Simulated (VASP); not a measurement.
Rh:

```
CELL_PARAMETERS angstrom
2.73098 0.00000 0.00000
-1.36549 2.36510 0.00000
0.00000 0.00000 4.42849
ATOMIC_POSITIONS crystal
Rh 0.66667 0.33333 0.75000
Rh 0.33333 0.66667 0.25000
```

This isn't the form of Rh at room conditions, which is fcc.

| Property | Result |
| --- | --- |
| Program | VASP 6.6.1 |
| Task | relaxation of cell and atoms |
| Functional | BLYP |
| Dispersion | D3(BJ) |
| Potentials or basis | VASP PAW PBE potentials, release 64 (Rh_pv) |
| Cutoff | 600 eV |
| k mesh | 13 × 13 × 7 |
| Occupations | methfessel-paxton, width 0.15 eV |
| Spin | no spin polarisation |

At the start: pressure -7.1 GPa; volume 14.30 Å³/atom.

Q: How do energy, volume and symmetry change on relaxing?

A: Over 6 steps the energy falls by 9.5 meV/atom and the volume is 13.89 Å³/atom (-2.9 %); space group P6_3/mmc (No. 194, to 0.1 Å) before and after.

Step by step:
```
step  energy change (eV)  largest force (eV/Å)  pressure (GPa)  volume (Å³)
   1              0.0000                0.0000           -7.14        28.60
   2              0.0852                0.0000           20.42        26.05
   3             -0.0188                0.0000           -0.17        27.81
   4             -0.0188                0.0000            0.00        27.79
   5             -0.0188                0.0000            0.15        27.77
   6             -0.0189                0.0000            0.14        27.77
```

Final structure:
```cif
data_structure
_symmetry_space_group_name_H-M 'P 1'
_symmetry_Int_Tables_number 1
_cell_length_a 2.7077
_cell_length_b 2.7077
_cell_length_c 4.3742
_cell_angle_alpha 90.000
_cell_angle_beta 90.000
_cell_angle_gamma 120.000
_cell_volume 27.77
loop_
_atom_site_label
_atom_site_type_symbol
_atom_site_fract_x
_atom_site_fract_y
_atom_site_fract_z
_atom_site_occupancy
Rh1 Rh 0.66667 0.33333 0.75000 1
Rh2 Rh 0.33333 0.66667 0.25000 1
```

Caveat: the dispersion term is far too large for a dense solid, which distorts pressure and volume; the PAW data sets were made with another functional, which shifts forces and pressure a little.

The BLYP+D3(BJ) cell relaxation behind this (2 atoms in its input) took 6.2 min on one MPI rank of Intel Xeon Platinum 8488C (Sapphire Rapids). Command: `mpirun -np 1 vasp_std > vasp.out`. The host was shared with other jobs.
